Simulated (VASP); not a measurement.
# CsICl2 in VASP: single point with PBE

Aim: the single point of CsICl2 with PBE.

Everything below comes from runs of VASP 6.6.1. Logs are shortened: lines on timing, memory, paths and dates and some standing lists are left out, and cuts for length are marked.

## Step 1: The cell of the first run

The cell holds a disordered packing, 4 atoms: a = 5.214 Å, b = 4.697 Å, c = 5.678 Å, α = 84.42°, β = 95.13°, γ = 85.45°.

## Step 2: Single point, PBE

Contents of INCAR:

```
  PREC = Accurate
  ENCUT = 400
  EDIFF = 1E-6
  ISMEAR = 0
  SIGMA = 0.1
  LREAL = False
  LASPH = True
  NELM = 120
  ALGO = Normal
  ISIF = 2
  LWAVE = False
  LCHARG = False
  GGA = PE
  NBANDS = 23
  GGA_COMPAT = False
```

Contents of KPOINTS:

```
Automatic mesh
0
Gamma
  3 3 3
```

Contents of POSCAR:

```
CsICl2
1.0
    5.1531640000     -0.3610590000     -0.7097430000
    0.6967530000      4.6451190000     -0.0429540000
    0.3028770000      0.5652230000      5.6416370000
I Cs Cl
1 1 2
Direct
    0.2223596928      0.5995924543      0.0838795778
    0.7139515061      0.9540047262      0.4333017886
    0.2252143911      0.4049078271      0.5242773947
    0.0203027149      0.1412153788      0.8939785518
```

Potentials or basis: VASP PAW PBE potentials, release 64 (I, Cs_sv, Cl).

Run with:

```
$ cat potpaw_PBE.64/I/POTCAR potpaw_PBE.64/Cs_sv/POTCAR potpaw_PBE.64/Cl/POTCAR > POTCAR
$ mpirun -np 1 vasp_std > vasp.out
```

OUTCAR:

```text
PREC = Accurate
   ENCUT = 400
   EDIFF = 1E-6
   ISMEAR = 0
   LREAL = False
   LASPH = True
   NELM = 120
   ISIF = 2
   GGA = PE

 ion  position               nearest neighbor table
   1  0.222  0.600  0.084-   3 2.58   4 2.74   4 2.75
   2  0.714  0.954  0.433-
   3  0.225  0.405  0.524-   1 2.58
   4  0.020  0.141  0.894-   1 2.74   1 2.75

  LATTYP: Found a triclinic cell.
 ALAT       =     6.7354305534
 B/A-ratio  =     0.6973986385
 C/A-ratio  =     1.1944418124
 COS(alpha) =     0.0172114589
 COS(beta)  =     0.5626255747
 COS(gamma) =     0.6359600447

  Lattice vectors:

 A1 = (   4.4564110000,  -5.0061780000,  -0.6667890000)
 A2 = (  -0.6967530000,  -4.6451190000,   0.0429540000)
 A3 = (   4.8502870000,  -0.9262820000,  -6.3513800000)

Analysis of symmetry for initial positions (statically):
=====================================================================
 Subroutine PRICEL returns:
 Original cell was already a primitive cell.

 Routine SETGRP: Setting up the symmetry group for a
 triclinic supercell.

 Subroutine GETGRP returns: Found  1 space group operations
 (whereof  1 operations were pure point group operations)
 out of a pool of  2 trial point group operations.

The static configuration has the point symmetry C_1 .

Analysis of symmetry for dynamics (positions and initial velocities):
=====================================================================
 Subroutine PRICEL returns:
 Original cell was already a primitive cell.

 Routine SETGRP: Setting up the symmetry group for a
 triclinic supercell.

 Subroutine GETGRP returns: Found  1 space group operations
 (whereof  1 operations were pure point group operations)
 out of a pool of  2 trial point group operations.

The dynamic configuration has the point symmetry C_1 .

 Subroutine INISYM returns: Found  1 space group operations
 (whereof  1 operations are pure point group operations),
 and found     1 'primitive' translations

----------------------------------------------------------------------------------------

                                     Primitive cell

  volume of cell :     137.3123

  direct lattice vectors                    reciprocal lattice vectors
     5.153164000 -0.361059000 -0.709743000     0.191026981 -0.028721661 -0.007377918
     0.696753000  4.645119000 -0.042954000     0.011912995  0.213289311 -0.022008540
     0.302877000  0.565223000  5.641637000     0.024122745 -0.001989382  0.176157775

  length of vectors
     5.214326221  4.697280097  5.677964385     0.193314963  0.214752475  0.177812896

  position of ions in fractional coordinates (direct lattice)
     0.222359693  0.599592454  0.083879578
     0.713951506  0.954004726  0.433301789
     0.225214391  0.404907827  0.524277395
     0.020302715  0.141215379  0.893978552

  ion indices of the primitive-cell ions
   primitive index   ion index
                 1           1
                 2           2
                 3           3
                 4           4

----------------------------------------------------------------------------------------

 KPOINTS: Automatic mesh

Automatic generation of k-mesh.
 Grid dimensions read from file:
 generate k-points for:    3    3    3

 Generating k-lattice:

  Cartesian coordinates                     Fractional coordinates (reciprocal lattice)
     0.063675660 -0.009573887 -0.002459306     0.333333333 -0.000000000 -0.000000000
     0.003970998  0.071096437 -0.007336180    -0.000000000  0.333333333  0.000000000
     0.008040915 -0.000663127  0.058719258     0.000000000 -0.000000000  0.333333333

  Length of vectors
     0.064438321  0.071584158  0.059270965

  Shift w.r.t. Gamma in fractional coordinates (k-lattice)
     0.000000000  0.000000000  0.000000000

 Subroutine IBZKPT returns following result:
 ===========================================

 Found     14 irreducible k-points:

 Following reciprocal coordinates:
            Coordinates               Weight
  0.000000  0.000000  0.000000      1.000000
  0.333333  0.000000 -0.000000      2.000000
  0.000000  0.333333  0.000000      2.000000
  0.333333  0.333333  0.000000      2.000000
 -0.333333  0.333333  0.000000      2.000000
  0.000000  0.000000  0.333333      2.000000
  0.333333  0.000000  0.333333      2.000000
 -0.333333 -0.000000  0.333333      2.000000
 -0.000000  0.333333  0.333333      2.000000
  0.333333  0.333333  0.333333      2.000000
 -0.333333  0.333333  0.333333      2.000000
 -0.000000 -0.333333  0.333333      2.000000
  0.333333 -0.333333  0.333333      2.000000
 -0.333333 -0.333333  0.333333      2.000000
   k-points           NKPTS =     14   k-points in BZ     NKDIM =     14   number of bands    NBANDS=     23
   number of dos      NEDOS =    301   number of ions     NIONS =      4
   total plane-waves  NPLWV =  46080
   dimension x,y,z NGX =    36 NGY =   32 NGZ =   40
   dimension x,y,z NGXF=    72 NGYF=   64 NGZF=   80
   ions per type =               1   1   2
   NGX,Y,Z   is equivalent  to a cutoff of  11.48, 11.33, 11.71 a.u.
   NGXF,Y,Z  is equivalent  to a cutoff of  22.96, 22.65, 23.42 a.u.
 SYSTEM =  unknown system
   PREC   = accura    normal or accurate (medium, high low for compatibility)
   ISTART =      0    job   : 0-new  1-cont  2-samecut
   ICHARG =      2    charge: 1-file 2-atom 10-const
   ISPIN  =      1    spin polarized calculation?
   LNONCOLLINEAR =      F non collinear calculations
   LSORBIT =      F    spin-orbit coupling
   LASPH  =      T    aspherical Exc in radial PAW
   ENCUT  =  400.0 eV  29.40 Ry    5.42 a.u.   8.50  7.66  9.26*2*pi/ulx,y,z
   NELM   =    120;   NELMIN=  2; NELMDL= -5     # of ELM steps
   EDIFF  = 0.1E-05   stopping-criterion for ELM
   LREAL  =      F    real-space projection
   EDIFFG = 0.1E-04   stopping-criterion for IOM
   NSW    =      0    number of steps for IOM
   IBRION =     -1    ionic relax: 0-MD 1-quasi-New 2-CG
   NFREE  =      0    steps in history (QN), initial steepest desc. (CG)
   ISIF   =      2    stress and relaxation
   ISYM   =      2    0-nonsym 1-usesym 2-fastsym
   POTIM  = 0.5000    time-step for ionic-motion
   TEBEG  =    0.0;   TEEND  =   0.0 temperature during run
   PSTRESS=    0.0 pullay stress
   NELECT =      30.0000    total number of electrons
   NUPDOWN=      -1.0000    fix difference up-down
   EMIN   =  10.00;   EMAX   =-10.00  energy-range for DOS
   EFERMI =   0.00;   METHOD = LEGACY
   ISMEAR =     0;   SIGMA  =   0.10  broadening in eV -4-tet -1-fermi 0-gaus
   EFERMI_NEDOS =   21; number of points for ismear=-14 and -15
   IALGO  =     38    algorithm
   IMIX   =      4    mixing-type and parameters
     AMIX     =   0.40;   BMIX     =  1.00
     AMIX_MAG =   1.60;   BMIX_MAG =  1.00
  volume/ion in A,a.u.               =      34.33       231.66
  Fermi-wavevector in a.u.,A,eV,Ry     =   0.986004  1.863278 13.227643  0.972204
  Thomas-Fermi vector in A             =   2.117353
   LORBIT       =      0    0 simple, 1 ext, 2 COOP (PROOUT), +10 PAW based schemes
   GGA     = PE    functional components
   LHFCALC =     F    Hartree Fock is set to
   AEXX    =    0.0000 exact exchange contribution
   IVDW    =     0    specifies the selected vdW correction
   LEPSILON=     F    determine dielectric tensor
   LRPA    =     F    only Hartree local field effects (RPA)
 non-spin polarized calculation
 Gauss-broadening in eV      SIGMA  =   0.10
  energy-cutoff  :      400.00
  volume of cell :      137.31
 maximum number of plane-waves:      2506
 NGX is ok and might be reduce to    36

 number of electron      30.0000004 magnetization

 Free energy of the ion-electron system (eV)
  ---------------------------------------------------
  ext. energy  EPLUGINS =         0.00000000
  ---------------------------------------------------
  free energy    TOTEN  =        -8.13126380 eV

  energy without entropy =       -8.12928158  energy(sigma->0) =       -8.13027269

 E-fermi :   2.6174     XC(G=0):  -8.0607

 val. band max:        2.4732002012   @ k =  -0.3333  -0.0000   0.3333
 cond. band min:       2.7510869816   @ k =   0.0000   0.0000   0.3333
 fundamental gap:      0.2778867804
 Fermi energy:         2.6174195569

 k-point     1 :       0.0000    0.0000    0.0000
  band No.  band energies     occupation
      1     -18.6687      2.00000
      2     -13.6118      2.00000
      3     -12.3105      2.00000
      4      -9.7932      2.00000
      5      -5.6454      2.00000
      6      -5.5385      2.00000
[... 15 lines left out ...]
     22       9.3403      0.00000
     23       9.7694      0.00000

 k-point     2 :       0.3333    0.0000   -0.0000
  band No.  band energies     occupation
      1     -18.6586      2.00000
      2     -13.6438      2.00000
      3     -12.3084      2.00000
      4      -9.7642      2.00000
      5      -5.5716      2.00000
      6      -5.5219      2.00000
[... 15 lines left out ...]
     22       9.6287      0.00000
     23       9.9646      0.00000

 k-point     3 :       0.0000    0.3333    0.0000
  band No.  band energies     occupation
      1     -18.6503      2.00000
      2     -13.4852      2.00000
      3     -12.3365      2.00000
      4     -10.0338      2.00000
      5      -5.6193      2.00000
      6      -5.6017      2.00000
[... 15 lines left out ...]
     22       9.0016      0.00000
     23       9.9089      0.00000
[... 235 lines left out ...]
 k-point    13 :       0.3333   -0.3333    0.3333
  band No.  band energies     occupation
      1     -18.6408      2.00000
      2     -13.3010      2.00000
      3     -12.5831      2.00000
      4     -10.0783      2.00000
      5      -5.7770      2.00000
      6      -5.6324      2.00000
[... 15 lines left out ...]
     22       9.2936      0.00000
     23       9.9281      0.00000

 k-point    14 :      -0.3333   -0.3333    0.3333
  band No.  band energies     occupation
      1     -18.6424      2.00000
      2     -13.2949      2.00000
      3     -12.5726      2.00000
      4     -10.0807      2.00000
      5      -5.8119      2.00000
      6      -5.7035      2.00000
[... 15 lines left out ...]
     22       9.2910      0.00000
     23       9.7526      0.00000

------------------------ aborting loop because EDIFF is reached ----------------------------------------

  FORCE on cell =-STRESS in cart. coord.  units (eV):
  Direction    XX          YY          ZZ          XY          YZ          ZX
  --------------------------------------------------------------------------------------
  -------------------------------------------------------------------------------------
  Total        3.2532766      8.6479074      6.3947404      2.6092640     -1.0312038      0.8741488
  in kB       37.9596446    100.9048810     74.6146430     30.4452241    -12.0322169     10.1996792
  external PRESSURE =      71.1597228 kB  Pullay stress =       0.0000000 kB

 VOLUME and BASIS-vectors are now :
 -----------------------------------------------------------------------------
  energy-cutoff  :      400.00
  volume of cell :      137.31
      direct lattice vectors                 reciprocal lattice vectors
     5.153164000 -0.361059000 -0.709743000     0.191026981 -0.028721661 -0.007377918
     0.696753000  4.645119000 -0.042954000     0.011912995  0.213289311 -0.022008540
     0.302877000  0.565223000  5.641637000     0.024122745 -0.001989382  0.176157775

 POSITION                                       TOTAL-FORCE (eV/Angst)
 -----------------------------------------------------------------------------------
      1.58903      2.75230      0.28964         0.739318      1.952633      0.620290
      4.47505      4.41860      1.89683         0.003188     -0.206330     -0.206405
      1.60148      2.09586      2.78055         0.246521     -0.305179     -0.500240
      0.47378      1.15393      5.02303        -0.989027     -1.441124      0.086354
 -----------------------------------------------------------------------------------
    total drift:                               -0.000152      0.000759      0.000031

  FREE ENERGIE OF THE ION-ELECTRON SYSTEM (eV)
  ---------------------------------------------------
  free  energy   TOTEN  =        -8.1312637965 eV

  energy  without entropy=       -8.1292815819  energy(sigma->0) =       -8.13027269
```

It took 22 s on 1 thread of Intel Xeon 8481C, shared host; peak memory 0.21 GiB.

Results:

| Item | Value |
| --- | --- |
| Free energy | -8.1313 eV |
| Pressure | 7.1 GPa |
| Largest force | 2.178 eV/Å |
| Band gap on the k mesh | 0.28 eV (least direct gap 0.35 eV) |

Forces in eV/Å, atoms in the order of the input:
```
I    0.739  1.953  0.620
Cs   0.003 -0.206 -0.206
Cl   0.247 -0.305 -0.500
Cl  -0.989 -1.441  0.086
```

Caveat: the k points lie up to 0.45 Å⁻¹ apart; spin-orbit coupling is left out, which moves the levels of the heavy elements.
